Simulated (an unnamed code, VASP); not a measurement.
## Two plane-wave programs on YPdF5

```
CELL_PARAMETERS angstrom
-2.78018 2.78018 2.82418
2.78018 -2.78018 2.82418
2.78018 2.78018 -2.82418
ATOMIC_POSITIONS crystal
Y 0.25000 0.75000 0.50000
Pd 0.75000 0.25000 0.50000
F 0.28356 0.28356 0.56713
F 0.71644 0.71644 0.43287
F 0.71644 0.28356 0.00000
F 0.28356 0.71644 0.00000
F 0.00000 0.00000 0.00000
```

Alike in both runs: functional PBE; k mesh 4 × 4 × 4; occupations gaussian, width 0.1 eV; no spin polarisation.

The unnamed code relaxed the structure, and its values are those at the end. VASP's run is a single point on that final structure, the one shown.

|  | VASP | unnamed code |
| --- | --- | --- |
| version | VASP 6.6.1 | unnamed code |
| potentials or method | VASP PAW PBE potentials, release 64 (Y_sv, Pd, F) | scalar-relativistic, plane waves, PAW |
| plane-wave cutoff (eV) | 520 | 420 |
| valence electrons in the cell | 56 | 64 |

The unnamed code gave:

| Quantity | Value |
| --- | --- |
| gap on the k mesh at the Fermi level (eV) | none |
| pressure (GPa) | 0.0 |
| rms of the force components (eV/Å) | 0.006 |

Problem. Estimate VASP's values.

Solution. gap on the k mesh at the Fermi level (eV): none; pressure (GPa): -0.3; rms of the force components (eV/Å): 0.004.

A gap of «none» marks a metal or a gap that the smearing closes. With one functional, cell and mesh, what is left measures potentials, basis and numerics. VASP's potentials hold 56 valence electrons a cell and the unnamed code's 64, so a difference there can come from the potentials and not from the codes.

The k mesh is coarse, so the values compare programs but aren't converged.

How long it took:

|  | unnamed code | VASP |
| --- | --- | --- |
| wall time | 55 s | not given |
| run on | 1 thread | 1 core |
| processor | AMD EPYC 7B13 (Zen 3) | Intel Xeon Platinum 8259CL (Skylake/Cascade Lake) |
| launch command | `dft run input.yaml --threads 1 --pin off --max-ram 2560MiB --backend cpu --events-out ev --progress --plain --runs-dir out` | `mpirun -np 1 vasp_std > vasp.out` |

Each run was timed once on a shared host, so it is rough. The unnamed code's time covers its whole relaxation, of 12 steps. The unnamed code was a development build. These times show the scale of the cost.
